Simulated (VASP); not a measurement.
# Hg (Pm-3m) in VASP: a series of runs, part 2 of 2

VASP 6.6.1. Earlier steps stand in the parts before.

**3. Electric field gradients, PBE (volume scaled by 1.06)**

Contents of INCAR:

```
  ALGO = Normal
  EDIFF = 1E-8
  ENCUT = 520
  GGA = PE
  ISIF = 2
  ISMEAR = -1
  LASPH = T
  LCHARG = F
  LEFG = T
  LREAL = F
  LWAVE = F
  NBANDS = 12
  NELM = 100
  PREC = Accurate
  SIGMA = 0.05
```

Contents of KPOINTS:

```
k-points
0
Gamma
  12 12 12
```

Contents of POSCAR:

```
Hg
1.0
    3.1542793418      0.0000000000      0.0000000000
    0.0000000000      3.1542793418      0.0000000000
    0.0000000000      0.0000000000      3.1542793418
Hg
1
Direct
    0.0000000000      0.0000000000      0.0000000000
```

Potentials or basis: VASP PAW PBE potentials, release 64 (Hg).

Started as:

```
cat potpaw_PBE.64/Hg/POTCAR > POTCAR
mpirun -np 1 vasp_std > vasp.out
```

OUTCAR:

```text
EDIFF = 1E-8
   ENCUT = 520
   GGA = PE
   ISIF = 2
   ISMEAR = -1
   LASPH = T
   LREAL = F
   NELM = 100
   PREC = Accurate

 ion  position               nearest neighbor table
   1  0.000  0.000  0.000-

  LATTYP: Found a simple cubic cell.
 ALAT       =     3.1542793418

  Lattice vectors:

 A1 = (   3.1542793418,   0.0000000000,   0.0000000000)
 A2 = (   0.0000000000,   3.1542793418,   0.0000000000)
 A3 = (   0.0000000000,   0.0000000000,   3.1542793418)

Analysis of symmetry for initial positions (statically):
=====================================================================
 Subroutine PRICEL returns:
 Original cell was already a primitive cell.

 Routine SETGRP: Setting up the symmetry group for a
 simple cubic supercell.

 Subroutine GETGRP returns: Found 48 space group operations
[... 9 lines left out ...]

 Routine SETGRP: Setting up the symmetry group for a
 simple cubic supercell.

 Subroutine GETGRP returns: Found 48 space group operations
[... 11 lines left out ...]
                                     Primitive cell

  volume of cell :      31.3834

  direct lattice vectors                    reciprocal lattice vectors
     3.154279342  0.000000000  0.000000000     0.317029626  0.000000000  0.000000000
     0.000000000  3.154279342  0.000000000     0.000000000  0.317029626  0.000000000
     0.000000000  0.000000000  3.154279342     0.000000000  0.000000000  0.317029626

  length of vectors
     3.154279342  3.154279342  3.154279342     0.317029626  0.317029626  0.317029626

  position of ions in fractional coordinates (direct lattice)
     0.000000000  0.000000000  0.000000000

  ion indices of the primitive-cell ions
   primitive index   ion index
                 1           1

----------------------------------------------------------------------------------------

 KPOINTS: k-points

Automatic generation of k-mesh.
 Grid dimensions read from file:
 generate k-points for:   12   12   12

 Generating k-lattice:

  Cartesian coordinates                     Fractional coordinates (reciprocal lattice)
     0.026419135  0.000000000  0.000000000     0.083333333  0.000000000  0.000000000
     0.000000000  0.026419135  0.000000000     0.000000000  0.083333333  0.000000000
     0.000000000  0.000000000  0.026419135     0.000000000  0.000000000  0.083333333

  Length of vectors
     0.026419135  0.026419135  0.026419135

  Shift w.r.t. Gamma in fractional coordinates (k-lattice)
     0.000000000  0.000000000  0.000000000

 Subroutine IBZKPT returns following result:
 ===========================================

 Found     84 irreducible k-points:

 Following reciprocal coordinates:
            Coordinates               Weight
  0.000000  0.000000  0.000000      1.000000
  0.083333  0.000000  0.000000      6.000000
  0.166667  0.000000  0.000000      6.000000
  0.250000  0.000000  0.000000      6.000000
  0.333333  0.000000  0.000000      6.000000
  0.416667  0.000000  0.000000      6.000000
[... 16 lines left out ...]
  0.333333  0.333333  0.000000     12.000000
  0.416667  0.333333  0.000000     24.000000
[... 25 lines left out ...]
   ISIF   =      2    stress and relaxation
   ISYM   =      2    0-nonsym 1-usesym 2-fastsym
   POTIM  = 0.5000    time-step for ionic-motion
   TEBEG  =    0.0;   TEEND  =   0.0 temperature during run
   PSTRESS=    0.0 pullay stress
   NELECT =      12.0000    total number of electrons
   NUPDOWN=      -1.0000    fix difference up-down
   EMIN   =  10.00;   EMAX   =-10.00  energy-range for DOS
   EFERMI =   0.00;   METHOD = LEGACY
   ISMEAR =    -1;   SIGMA  =   0.05  broadening in eV -4-tet -1-fermi 0-gaus
   EFERMI_NEDOS =   21; number of points for ismear=-14 and -15
   IALGO  =     38    algorithm
   IMIX   =      4    mixing-type and parameters
     AMIX     =   0.40;   BMIX     =  1.00
     AMIX_MAG =   1.60;   BMIX_MAG =  1.00
  volume/ion in A,a.u.               =      31.38       211.79
  Fermi-wavevector in a.u.,A,eV,Ry     =   1.188233  2.245436 19.210047  1.411899
  Thomas-Fermi vector in A             =   2.324367
   LORBIT       =      0    0 simple, 1 ext, 2 COOP (PROOUT), +10 PAW based schemes
   GGA     = PE    functional components
   LHFCALC =     F    Hartree Fock is set to
   AEXX    =    0.0000 exact exchange contribution
   IVDW    =     0    specifies the selected vdW correction
   LEPSILON=     F    determine dielectric tensor
   LRPA    =     F    only Hartree local field effects (RPA)
 non-spin polarized calculation
  energy-cutoff  :      520.00
  volume of cell :       31.38
 maximum number of plane-waves:       870
 NGX is ok and might be reduce to    24
   NGX = 11   NGY = 11   NGZ = 11

 number of electron      12.0000002 magnetization

 Free energy of the ion-electron system (eV)
  ---------------------------------------------------
  ext. energy  EPLUGINS =         0.00000000
  ---------------------------------------------------
  free energy    TOTEN  =        -0.16211148 eV

  energy without entropy =       -0.15792651  energy(sigma->0) =       -0.16001900

 E-fermi :   1.0152     XC(G=0):  -9.2394

 val. band max:        1.0087250350   @ k =   0.5000   0.1667   0.1667
 cond. band min:       1.0538310685   @ k =   0.4167   0.0833   0.0000
 fundamental gap:      0.0451060335
 Fermi energy:         1.0152320671

 k-point     1 :       0.0000    0.0000    0.0000
  band No.  band energies     occupation
      1      -6.4073      2.00000
      2      -6.4073      2.00000
      3      -6.3886      2.00000
      4      -4.8600      2.00000
      5      -4.8600      2.00000
      6      -4.8600      2.00000
      7      10.2295      0.00000
      8      10.2295      0.00000
      9      10.2295      0.00000
     10      13.2061      0.00000
     11      14.9981      0.00000
     12      14.9981      0.00000
[... 331 lines left out ...]
 k-point    24 :       0.4167    0.3333    0.0000
  band No.  band energies     occupation
      1      -6.0976      2.00000
      2      -5.9577      2.00000
      3      -5.2525      2.00000
      4      -5.1598      2.00000
      5      -4.8783      2.00000
      6      -1.4527      2.00000
      7       2.6631      0.00000
      8       5.3020      0.00000
      9       9.8952      0.00000
     10      15.4870      0.00000
     11      16.4106      0.00000
     12      18.2062      0.00000

 [... further k-points ...]
[... 5 lines left out ...]
  --------------------------------------------------------------------------------------
  -------------------------------------------------------------------------------------
  Total       -0.0304345     -0.0304345     -0.0304345     -0.0000000      0.0000000     -0.0000000
  in kB       -1.5537350     -1.5537350     -1.5537350     -0.0000000      0.0000000     -0.0000000
  external PRESSURE =      -1.5537350 kB  Pullay stress =       0.0000000 kB

 VOLUME and BASIS-vectors are now :
 -----------------------------------------------------------------------------
  energy-cutoff  :      520.00
  volume of cell :       31.38
      direct lattice vectors                 reciprocal lattice vectors
     3.154279342  0.000000000  0.000000000     0.317029626  0.000000000  0.000000000
     0.000000000  3.154279342  0.000000000     0.000000000  0.317029626  0.000000000
     0.000000000  0.000000000  3.154279342     0.000000000  0.000000000  0.317029626

 POSITION                                       TOTAL-FORCE (eV/Angst)
 -----------------------------------------------------------------------------------
      0.00000      0.00000      0.00000         0.000000      0.000000      0.000000
 -----------------------------------------------------------------------------------
    total drift:                                0.000000      0.000000      0.000000

  FREE ENERGIE OF THE ION-ELECTRON SYSTEM (eV)
  ---------------------------------------------------
  free  energy   TOTEN  =        -0.1621114825 eV

  energy  without entropy=       -0.1579265102  energy(sigma->0) =       -0.16001900

 Electric field gradients (V/A^2)
---------------------------------------------------------------------
 ion       V_xx      V_yy      V_zz      V_xy      V_xz      V_yz
---------------------------------------------------------------------
   1      -0.000    -0.000    -0.000    -0.000     0.000    -0.000
---------------------------------------------------------------------

 Electric field gradients after diagonalization (V/A^2)
 (convention: |V_zz| > |V_xx| > |V_yy|)
----------------------------------------------------------------------
 ion       V_xx      V_yy      V_zz     asymmetry (V_yy - V_xx)/ V_zz
----------------------------------------------------------------------
   1      -0.000    -0.000    -0.000      -0.271
----------------------------------------------------------------------

           NMR quadrupolar parameters

 Cq : quadrupolar parameter    Cq=e*Q*V_zz/h
 eta: asymmetry parameters     (V_yy - V_xx)/ V_zz
 Q  : nuclear electric quadrupole moment in mb (millibarn)
----------------------------------------------------------------------
 ion       Cq(MHz)       eta       Q (mb)
----------------------------------------------------------------------
   1      -0.000      -0.271       1.000
----------------------------------------------------------------------
```

OSZICAR:

```text
N       E                     dE             d eps       ncg     rms          rms(c)
DAV:   1     0.719763364441E+02    0.71976E+02   -0.62744E+03  2120   0.914E+02
DAV:   2     0.113257845137E+01   -0.70844E+02   -0.66084E+02  2184   0.217E+02
DAV:   3    -0.181532357430E+00   -0.13141E+01   -0.13133E+01  2360   0.331E+01
DAV:   4    -0.183108058105E+00   -0.15757E-02   -0.15757E-02  2212   0.123E+00
DAV:   5    -0.183111267610E+00   -0.32095E-05   -0.32096E-05  2372   0.517E-02    0.201E+00
DAV:   6    -0.163082464117E+00    0.20029E-01   -0.53372E-02  2296   0.249E+00    0.164E+00
DAV:   7    -0.161998045909E+00    0.10844E-02   -0.59636E-03  2300   0.695E-01    0.820E-01
DAV:   8    -0.162083274243E+00   -0.85228E-04   -0.64289E-04  2112   0.293E-01    0.225E-02
DAV:   9    -0.162105748874E+00   -0.22475E-04   -0.14001E-05  2256   0.322E-02    0.701E-03
DAV:  10    -0.162111468573E+00   -0.57197E-05   -0.65606E-06  2076   0.234E-02    0.125E-03
DAV:  11    -0.162111430642E+00    0.37931E-07   -0.15462E-07  2196   0.273E-03    0.160E-03
DAV:  12    -0.162111457445E+00   -0.26803E-07   -0.50389E-09  2208   0.556E-04    0.262E-04
DAV:  13    -0.162111480581E+00   -0.23137E-07   -0.40630E-10  1220   0.173E-04    0.358E-05
DAV:  14    -0.162111482452E+00   -0.18706E-08   -0.15711E-11  1120   0.353E-05
   1 F= -.16211148E+00 E0= -.16001900E+00  d E =-.418497E-02
```

Run time: 7.5 s. Hardware: 1 thread of Intel Xeon 6975P-C (Granite Rapids), shared host; peak memory 0.15 GiB.

What came out:

| Property | Result |
| --- | --- |
| Free energy | -0.1621 eV |
| Pressure | -0.2 GPa |
| Band gap on the k mesh | zero (band 6 reaches 4.18 eV, above the bottom of band 7 at -0.13 eV) |

Caveat: without QUAD_EFG the Cq values of the log hold for a quadrupole moment of 1 mb, not for the nuclei; spin-orbit coupling is left out, which moves the levels of the heavy elements.
